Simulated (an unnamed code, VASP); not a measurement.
## One calculation of Ta3H, two programs

```
CELL_PARAMETERS angstrom
4.60022 0.00000 0.00000
-2.30011 3.98391 0.00000
0.00000 0.00000 22.40177
ATOMIC_POSITIONS crystal
Ta 0.66667 0.33333 0.17856
Ta 0.33333 0.66667 0.22047
Ta 0.00000 0.00000 0.26239
Ta 0.66667 0.33333 0.30168
Ta 0.33333 0.66667 0.33854
Ta 0.00000 0.00000 0.37505
H 0.20497 0.66667 0.40942
H 0.46170 0.66667 0.40942
```

Alike in both runs: task single point; functional LDA; k mesh 6 × 6 × 1; occupations gaussian, width 0.1 eV; no spin polarisation.

|  | VASP | unnamed code |
| --- | --- | --- |
| version | VASP 6.6.1 | unnamed code |
| potentials or method | VASP PAW LDA potentials, release 64 (Ta_pv, H), cutoff 520 eV | scalar-relativistic, plane waves, PAW |
| valence electrons in the cell | 68 | 80 |

The unnamed code gave:

- gap on the k mesh at the Fermi level (eV): none
- rms of the force components (eV/Å): 1.060
- work function, face that differs most (eV): 3.74

Task: Which values does VASP return?

Result: gap on the k mesh at the Fermi level (eV): none; rms of the force components (eV/Å): 1.071; work function, face that differs most (eV): 3.75.

LDA's correlation is that of Perdew and Zunger in VASP and of Perdew and Wang (1992) in the unnamed code. Atom by atom the forces differ by 0.026 eV/Å (rms over components). A gap of «none» marks a metal or a gap that the smearing closes. VASP's potentials hold 68 valence electrons a cell and the unnamed code's 80, so a difference there can come from the potentials and not from the codes. The unnamed code's warnings: xc potential rough in thin density.

Neither program's run includes spin-orbit coupling.

Cost of the runs:

|  | VASP | unnamed code |
| --- | --- | --- |
| wall time | not given | 44 s |
| run on | 1 core | 1 thread |
| processor | Intel Xeon 6975P-C (Granite Rapids) | Arm Neoverse V2 |
| launch command | `mpirun -np 1 vasp_std > vasp.out` | `dft run input.yaml --threads 1 --pin off --max-ram 3072MiB --backend cpu --events-out ev --progress --plain --runs-dir out` |

Each run was timed once on a host shared with other jobs, which can slow it. A time includes anything else that the run computed. The unnamed code was a development build. These times show the scale of the cost.
